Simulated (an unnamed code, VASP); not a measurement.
## Two plane-wave programs on HfB3N

File INCAR:

```
SYSTEM = HfB3N
PREC = Accurate
ENCUT = 600
EDIFF = 1E-6
ISMEAR = 0
SIGMA = 0.1
LREAL = .FALSE.
LASPH = .TRUE.
NELM = 120
ALGO = Normal
ISIF = 2
LWAVE = .FALSE.
LCHARG = .FALSE.
GGA = PE
NBANDS = 20
GGA_COMPAT = .FALSE.
```

KPOINTS

```
regular mesh
0
G
  6 6 6
  0 0 0
```

File POSCAR:

```
HfB3N
1.0
    2.4313117200      1.4037184800      2.7780017500
   -2.4313117200      1.4037184800      2.7780017500
    0.0000000000     -2.8074369600      2.7780017500
Hf B N
1 3 1
Direct
    0.0000000000      0.0000000000      0.0000000000
    0.5000000000      0.7514317500      0.2485682500
    0.2485682500      0.5000000000      0.7514317500
    0.7514317500      0.2485682500      0.5000000000
    0.5000000000      0.5000000000      0.5000000000
```

Input for the unnamed code:

```yaml
crystal:
  lattice:
    - [2.43131172, 1.40371848, 2.77800175]
    - [-2.43131172, 1.40371848, 2.77800175]
    - [0.0, -2.80743696, 2.77800175]
  atoms:
    - { symbol: Hf, position: [0.0, 0.0, 0.0] }
    - { symbol: B, position: [0.5, 0.75143175, 0.24856825] }
    - { symbol: B, position: [0.24856825, 0.5, 0.75143175] }
    - { symbol: B, position: [0.75143175, 0.24856825, 0.5] }
    - { symbol: "N", position: [0.5, 0.5, 0.5] }
basis:
  ecutwfc: 420
kpoints:
  mp_grid: { grid: [6, 6, 6] }
hamiltonian:
  xc: pbe
scf:
  occupations: { method: gaussian, width: 0.1 }
  lower_state_search: "off"
output:
  forces: true
  stress: true
  eigenvalues: true
```

Change from the starting cell: species swapped into the NaNO3 type (R32, No. 155).

Alike in both runs: task single point; functional PBE; k mesh 6 × 6 × 6; occupations gaussian, width 0.1 eV; no spin polarisation.

|  | VASP | unnamed code |
| --- | --- | --- |
| version | VASP 6.6.1 | unnamed code |
| potentials or method | VASP PAW PBE potentials, release 64 (Hf_pv, B, N), cutoff 600 eV | scalar-relativistic, plane waves, PAW |
| valence electrons in the cell | 24 | 40 |

```tsv
	VASP	unnamed code	unnamed code less VASP
gap on the k mesh at the Fermi level (eV)	none	none	-
rms of the force components (eV/Å)	5.554	5.519	-0.0349
```

Atom by atom the forces differ by 0.035 eV/Å (rms over components). A gap of «none» marks a metal or a gap that the smearing closes. VASP's potentials hold 24 valence electrons a cell and the unnamed code's 40, so a difference there can come from the potentials and not from the codes.

Spin-orbit coupling is off throughout.

Cost of the runs:

- unnamed code: 9.8 s of wall time on 1 thread of an Arm Neoverse N1, started by `dft run input.yaml --threads 1 --pin off --max-ram 2560MiB --backend cpu --events-out ev --progress --plain --runs-dir out`.

Each run was timed once on a host shared with other jobs, which can slow it. A run may also have computed things that aren't shown. The unnamed code was a development build. These times show the scale of the cost.
